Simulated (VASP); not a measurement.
# Al32H (a cell with a defect) in VASP: single point with PBE

Aim: the single point of Al32H (a cell with a defect) with PBE.

Everything below comes from runs of VASP 6.6.1. Logs are shortened: lines on timing, memory, paths and dates and some standing lists are left out, and cuts for length are marked.

## Step 1: The cell of the first run

The cell holds a defect, 33 atoms: a = 8.100 Å, b = 8.100 Å, c = 8.100 Å, α = 90.00°, β = 90.00°, γ = 90.00°.

## Step 2: Single point, PBE

Input file INCAR:

```
SYSTEM = Al32H
ALGO = Normal
EDIFF = 1E-6
ENCUT = 520
GGA = PE
ISIF = 2
ISMEAR = 0
LASPH = .TRUE.
LCHARG = .FALSE.
LREAL = Auto
LWAVE = .FALSE.
NBANDS = 70
NELM = 80
PREC = Accurate
SIGMA = 0.05
```

Input file KPOINTS:

```
k-points
0
G
  3 3 3
  0 0 0
```

Input file POSCAR:

```
Al32H
1.0
    8.1000000000      0.0000000000      0.0000000000
    0.0000000000      8.1000000000      0.0000000000
    0.0000000000      0.0000000000      8.1000000000
Al H
32 1
Direct
    0.4955813580      0.0021172840     -0.0047279012
    0.7472322222      0.2526328395     -0.0005698765
    0.7425479012     -0.0040340741      0.2331397531
   -0.0009892593      0.0011088889     -0.0008083951
    0.2485908642      0.2523834568     -0.0020929630
    0.4972065432      0.5013082716     -0.0011081481
    0.7482639506      0.7495692593     -0.0048564198
    0.2467996296      0.0011402469      0.2476937037
    0.4970848148      0.2510906173      0.2491127160
    0.7472304938      0.5008035802      0.2475492593
    0.4970133333      0.0025093827      0.4977017284
    0.7425192593      0.2671429630      0.5042270370
    0.7485071605      0.0024295062      0.7497528395
   -0.0014740741      0.5023120988     -0.0021123457
    0.2475014815      0.7510346914     -0.0011337037
    0.0012896296      0.2550708642      0.2451318519
    0.2485924691      0.5022925926      0.2478183951
    0.4978292593      0.7517464198      0.2468556790
    0.0124460494     -0.0039641975      0.5041353086
    0.2467875309      0.2524986420      0.4990641975
    0.4955574074      0.5049479012      0.4980896296
    0.7485041975      0.7504480247      0.4977841975
    0.2511651852      0.0022407407      0.7503280247
    0.4978376543      0.2533411111      0.7484554321
    0.7482619753      0.5050644444      0.7506672840
   -0.0026479012      0.7508527160      0.2488914815
   -0.0009834568      0.5010288889      0.4990976543
    0.2511720988      0.7498893827      0.4979648148
   -0.0026534568      0.2513091358      0.7493555556
    0.2475020988      0.5013370370      0.7491671605
    0.4976959259      0.7517613580      0.7484535802
   -0.0004346914      0.7516662963      0.7485462963
    0.8099686420      0.0643227160      0.4359413580
```

Potentials or basis: VASP PAW PBE potentials, release 64 (Al, H).

The run is started by

```console
$ cat potpaw_PBE.64/Al/POTCAR potpaw_PBE.64/H/POTCAR > POTCAR
$ mpirun -np 1 vasp_std > vasp.out
```

OUTCAR:

```text
SYSTEM = Al32H
   EDIFF = 1E-6
   ENCUT = 520
   GGA = PE
   ISIF = 2
   ISMEAR = 0
   LASPH = .TRUE.
   LREAL = Auto
   NELM = 80
   PREC = Accurate

 ion  position               nearest neighbor table
   1  0.496  0.002  0.995-   3 2.78  23 2.80  31 2.85   5 2.85  24 2.85  13 2.86  15 2.86   8 2.87
                            18 2.88   2 2.88   9 2.88   7 2.89
   2  0.747  0.253  0.999-   3 2.81  10 2.84   6 2.86   9 2.86  16 2.86  13 2.86  29 2.86  24 2.87
                            14 2.87  25 2.87   1 2.88   4 2.88
   3  0.743  0.996  0.233-  33 1.82   7 2.78   1 2.78  18 2.80   2 2.81   4 2.81  26 2.87   9 2.87
                            11 2.92  22 2.92  16 2.97  19 3.10  12 3.11
   4  0.999  0.001  0.999-   3 2.81   8 2.84  15 2.86  13 2.86  26 2.86  16 2.86  29 2.86  32 2.86
                             5 2.87  23 2.87   7 2.88   2 2.88
   5  0.249  0.252  0.998-  16 2.83   1 2.85   6 2.85  30 2.85  23 2.85  24 2.86   9 2.86  29 2.86
                            17 2.86  14 2.86   4 2.87   8 2.87
   6  0.497  0.501  0.999-   5 2.85  17 2.85  18 2.85  24 2.85  10 2.86   2 2.86  25 2.86   7 2.86
                            30 2.86  15 2.86   9 2.87  31 2.87
   7  0.748  0.750  0.995-   3 2.78  25 2.80  31 2.85  14 2.85  32 2.85  13 2.85   6 2.86  10 2.87
                            18 2.88   4 2.88  26 2.88   1 2.89
   8  0.247  0.001  0.248-  19 2.81   4 2.84  15 2.86  16 2.86  26 2.86  11 2.87   9 2.87  18 2.87
                             5 2.87   1 2.87  28 2.87  20 2.88
   9  0.497  0.251  0.249-  11 2.85  17 2.86   5 2.86   2 2.86  10 2.86   8 2.87  20 2.87   6 2.87
[... 32 lines left out ...]
                            24 2.88  27 2.88  29 2.88  21 2.89
  26  0.997  0.751  0.249-  22 2.85  14 2.86   8 2.86  17 2.86   4 2.86  27 2.86  10 2.86  15 2.86
                             3 2.87  19 2.87   7 2.88  28 2.88
  27  0.999  0.501  0.499-  12 2.81  20 2.84  30 2.86  22 2.86  29 2.86  16 2.86  26 2.86  32 2.86
                            17 2.87  28 2.87  25 2.88  10 2.88
  28  0.251  0.750  0.498-  19 2.78  21 2.80  31 2.85  17 2.85  18 2.85  11 2.86  30 2.86  27 2.87
                             8 2.87  32 2.88  26 2.88  23 2.89
  29  0.997  0.251  0.749-  13 2.85  14 2.86  20 2.86   5 2.86  27 2.86   4 2.86  30 2.86   2 2.86
                            12 2.87  19 2.87  25 2.88  23 2.88
  30  0.248  0.501  0.749-   5 2.85  14 2.85  32 2.85  24 2.85  27 2.86  20 2.86  21 2.86  15 2.86
                             6 2.86  28 2.86  29 2.86  31 2.87
  31  0.498  0.752  0.748-  23 2.85  28 2.85   1 2.85  21 2.85   7 2.85  25 2.85  15 2.87  30 2.87
                             6 2.87  22 2.87  13 2.87  11 2.87
  32  1.000  0.752  0.749-  19 2.80   7 2.85  25 2.85  15 2.85  30 2.85  14 2.86  27 2.86   4 2.86
                            13 2.87  22 2.87  23 2.88  28 2.88
  33  0.810  0.064  0.436-  19 1.82   3 1.82  12 1.82

  LATTYP: Found a simple cubic cell.
 ALAT       =     8.1000000000

  Lattice vectors:

 A1 = (   8.1000000000,   0.0000000000,   0.0000000000)
 A2 = (   0.0000000000,   8.1000000000,   0.0000000000)
 A3 = (   0.0000000000,   0.0000000000,   8.1000000000)

Analysis of symmetry for initial positions (statically):
=====================================================================
 Subroutine PRICEL returns:
 Original cell was already a primitive cell.

 Routine SETGRP: Setting up the symmetry group for a
 simple cubic supercell.

 Subroutine GETGRP returns: Found  1 space group operations
 (whereof  1 operations were pure point group operations)
 out of a pool of 48 trial point group operations.

The static configuration has the point symmetry C_1 .

Analysis of symmetry for dynamics (positions and initial velocities):
=====================================================================
 Subroutine PRICEL returns:
 Original cell was already a primitive cell.

 Routine SETGRP: Setting up the symmetry group for a
 simple cubic supercell.

 Subroutine GETGRP returns: Found  1 space group operations
 (whereof  1 operations were pure point group operations)
 out of a pool of 48 trial point group operations.

The dynamic configuration has the point symmetry C_1 .

 Subroutine INISYM returns: Found  1 space group operations
 (whereof  1 operations are pure point group operations),
 and found     1 'primitive' translations

----------------------------------------------------------------------------------------

                                     Primitive cell

  volume of cell :     531.4410

[... 90 lines left out ...]
     0.041152263  0.000000000  0.000000000     0.333333333  0.000000000  0.000000000
     0.000000000  0.041152263  0.000000000     0.000000000  0.333333333  0.000000000
     0.000000000  0.000000000  0.041152263     0.000000000  0.000000000  0.333333333

  Length of vectors
     0.041152263  0.041152263  0.041152263

  Shift w.r.t. Gamma in fractional coordinates (k-lattice)
     0.000000000  0.000000000  0.000000000

 Subroutine IBZKPT returns following result:
 ===========================================

 Found     14 irreducible k-points:

 Following reciprocal coordinates:
            Coordinates               Weight
  0.000000  0.000000  0.000000      1.000000
  0.333333  0.000000  0.000000      2.000000
  0.000000  0.333333  0.000000      2.000000
  0.000000  0.000000  0.333333      2.000000
  0.333333  0.333333  0.000000      2.000000
  0.000000  0.333333  0.333333      2.000000
  0.333333  0.000000  0.333333      2.000000
 -0.333333  0.333333  0.000000      2.000000
 -0.333333  0.000000  0.333333      2.000000
  0.000000 -0.333333  0.333333      2.000000
  0.333333  0.333333  0.333333      2.000000
 -0.333333  0.333333  0.333333      2.000000
 -0.333333 -0.333333  0.333333      2.000000
  0.333333 -0.333333  0.333333      2.000000
   k-points           NKPTS =     14   k-points in BZ     NKDIM =     14   number of bands    NBANDS=     70
   number of dos      NEDOS =    301   number of ions     NIONS =     33
   total plane-waves  NPLWV = 216000
   dimension x,y,z NGX =    60 NGY =   60 NGZ =   60
   dimension x,y,z NGXF=   120 NGYF=  120 NGZF=  120
   ions per type =              32   1
   NGX,Y,Z   is equivalent  to a cutoff of  12.31, 12.31, 12.31 a.u.
   NGXF,Y,Z  is equivalent  to a cutoff of  24.63, 24.63, 24.63 a.u.
 SYSTEM =  Al32H
   PREC   = accura    normal or accurate (medium, high low for compatibility)
   ISTART =      0    job   : 0-new  1-cont  2-samecut
   ICHARG =      2    charge: 1-file 2-atom 10-const
   ISPIN  =      1    spin polarized calculation?
   LNONCOLLINEAR =      F non collinear calculations
   LSORBIT =      F    spin-orbit coupling
   LASPH  =      T    aspherical Exc in radial PAW
   ENCUT  =  520.0 eV  38.22 Ry    6.18 a.u.  15.06 15.06 15.06*2*pi/ulx,y,z
   NELM   =     80;   NELMIN=  2; NELMDL= -5     # of ELM steps
   EDIFF  = 0.1E-05   stopping-criterion for ELM
   LREAL  =      T    real-space projection
   EDIFFG = 0.1E-04   stopping-criterion for IOM
   NSW    =      0    number of steps for IOM
   IBRION =     -1    ionic relax: 0-MD 1-quasi-New 2-CG
   NFREE  =      0    steps in history (QN), initial steepest desc. (CG)
   ISIF   =      2    stress and relaxation
   ISYM   =      2    0-nonsym 1-usesym 2-fastsym
   POTIM  = 0.5000    time-step for ionic-motion
   TEBEG  =    0.0;   TEEND  =   0.0 temperature during run
   PSTRESS=    0.0 pullay stress
   NELECT =      97.0000    total number of electrons
   NUPDOWN=      -1.0000    fix difference up-down
   EMIN   =  10.00;   EMAX   =-10.00  energy-range for DOS
   EFERMI =   0.00;   METHOD = LEGACY
   ISMEAR =     0;   SIGMA  =   0.05  broadening in eV -4-tet -1-fermi 0-gaus
   EFERMI_NEDOS =   21; number of points for ismear=-14 and -15
   IALGO  =     38    algorithm
   IMIX   =      4    mixing-type and parameters
     AMIX     =   0.40;   BMIX     =  1.00
     AMIX_MAG =   1.60;   BMIX_MAG =  1.00
  volume/ion in A,a.u.               =      16.10       108.68
  Fermi-wavevector in a.u.,A,eV,Ry     =   0.928639  1.754874 11.733269  0.862371
  Thomas-Fermi vector in A             =   2.054837
   LORBIT       =      0    0 simple, 1 ext, 2 COOP (PROOUT), +10 PAW based schemes
   GGA     = PE    functional components
   LHFCALC =     F    Hartree Fock is set to
   AEXX    =    0.0000 exact exchange contribution
   IVDW    =     0    specifies the selected vdW correction
   LEPSILON=     F    determine dielectric tensor
   LRPA    =     F    only Hartree local field effects (RPA)
 non-spin polarized calculation
 Gauss-broadening in eV      SIGMA  =   0.05
  energy-cutoff  :      520.00
  volume of cell :      531.44
 maximum number of plane-waves:     14358
   NGX = 31   NGY = 31   NGZ = 31

 number of electron      97.0000000 magnetization

 Free energy of the ion-electron system (eV)
  ---------------------------------------------------
  ext. energy  EPLUGINS =         0.00000000
  ---------------------------------------------------
  free energy    TOTEN  =      -123.18152684 eV

  energy without entropy =     -123.17804908  energy(sigma->0) =     -123.17978796

 E-fermi :   7.7974     XC(G=0): -10.1939

 val. band max:        7.7805072072   @ k =   0.0000   0.0000   0.0000
 cond. band min:       7.8716034843   @ k =   0.3333   0.0000   0.0000
 fundamental gap:      0.0910962771
 Fermi energy:         7.7974159495

 k-point     1 :       0.0000    0.0000    0.0000
  band No.  band energies     occupation
      1      -3.2591      2.00000
      2      -1.5377      2.00000
      3      -0.9519      2.00000
      4      -0.9519      2.00000
      5      -0.9063      2.00000
      6      -0.9062      2.00000
[... 871 lines left out ...]
     59       9.7440      0.00000
     60       9.7579      0.00000
 [bands above 60 left out]

------------------------ aborting loop because EDIFF is reached ----------------------------------------

  FORCE on cell =-STRESS in cart. coord.  units (eV):
  Direction    XX          YY          ZZ          XY          YZ          ZX
  --------------------------------------------------------------------------------------
  -------------------------------------------------------------------------------------
  Total        1.5833672      1.5947339      1.5859834     -0.4672912      0.5043696      0.4688761
  in kB        4.7735026      4.8077706      4.7813900     -1.4087797      1.5205630      1.4135578
  external PRESSURE =       4.7875544 kB  Pullay stress =       0.0000000 kB

 VOLUME and BASIS-vectors are now :
 -----------------------------------------------------------------------------
  energy-cutoff  :      520.00
  volume of cell :      531.44
      direct lattice vectors                 reciprocal lattice vectors
     8.100000000  0.000000000  0.000000000     0.123456790  0.000000000  0.000000000
     0.000000000  8.100000000  0.000000000     0.000000000  0.123456790  0.000000000
     0.000000000  0.000000000  8.100000000     0.000000000  0.000000000  0.123456790

 POSITION                                       TOTAL-FORCE (eV/Angst)
 -----------------------------------------------------------------------------------
      4.01421      0.01715      8.06170         0.003354     -0.003345      0.000858
      6.05258      2.04633      8.09538        -0.000103      0.003232      0.003278
      6.01464      8.06732      1.88843        -0.003045     -0.000039      0.005116
      8.09199      0.00898      8.09345        -0.002958      0.005607      0.002366
      2.01359      2.04431      8.08305        -0.003100      0.006832     -0.001175
      4.02737      4.06060      8.09102         0.000365      0.003688     -0.002771
[... 25 lines left out ...]
      8.09648      6.08850      6.06323        -0.002201      0.002034     -0.002403
      6.56075      0.52101      3.53112        -0.002310     -0.000833      0.000915
 -----------------------------------------------------------------------------------
    total drift:                               -0.062636      0.051087     -0.037076

  FREE ENERGIE OF THE ION-ELECTRON SYSTEM (eV)
  ---------------------------------------------------
  free  energy   TOTEN  =      -123.1815268424 eV

  energy  without entropy=     -123.1780490814  energy(sigma->0) =     -123.17978796
```

Wall time 13 min (1 thread of AMD EPYC 7R13 (Zen 3), shared host); peak memory 0.61 GiB.

What came out:

```
Free energy            : -123.1815 eV
Pressure               : 0.5 GPa
Largest force          : 0.012 eV/Å
Band gap on the k mesh : zero (an odd number of electrons rules out a gap without spin polarisation)
```

Forces in eV/Å, atoms in the order of the input:
```
Al   0.003 -0.003  0.001
Al   0.000  0.003  0.003
Al  -0.003  0.000  0.005
Al  -0.003  0.006  0.002
Al  -0.003  0.007 -0.001
Al   0.000  0.004 -0.003
Al   0.001 -0.003  0.000
Al   0.000 -0.001 -0.005
Al  -0.001  0.001  0.000
Al   0.001 -0.004 -0.003
Al   0.003  0.000  0.001
Al  -0.002 -0.008  0.000
Al  -0.001  0.001 -0.006
Al   0.005  0.001  0.001
Al  -0.001  0.001 -0.003
Al  -0.008 -0.007  0.006
Al  -0.003  0.002 -0.006
Al   0.000 -0.002  0.002
Al   0.012  0.002 -0.001
Al  -0.001  0.006  0.002
Al   0.003 -0.001  0.003
Al  -0.001  0.006 -0.001
Al   0.004  0.002  0.008
Al  -0.001 -0.002  0.002
Al   0.001  0.000  0.003
Al  -0.002  0.000  0.001
Al  -0.002 -0.002 -0.005
Al   0.004 -0.009 -0.003
Al  -0.002 -0.002  0.000
Al   0.000  0.003 -0.002
Al   0.000 -0.002  0.002
Al  -0.002  0.002 -0.002
H   -0.002 -0.001  0.001
```

Levels at points of the mesh, in eV from the Fermi level:
```
           k point  band 45  band 46  band 47  band 48  band 49  band 50  band 51  band 52
(0.00, 0.00, 0.00)    -0.66    -0.02     0.26     0.26     0.31     0.36     0.36     0.96
```

The gap in the log of VASP goes by the Fermi energy; the results here count the filled bands.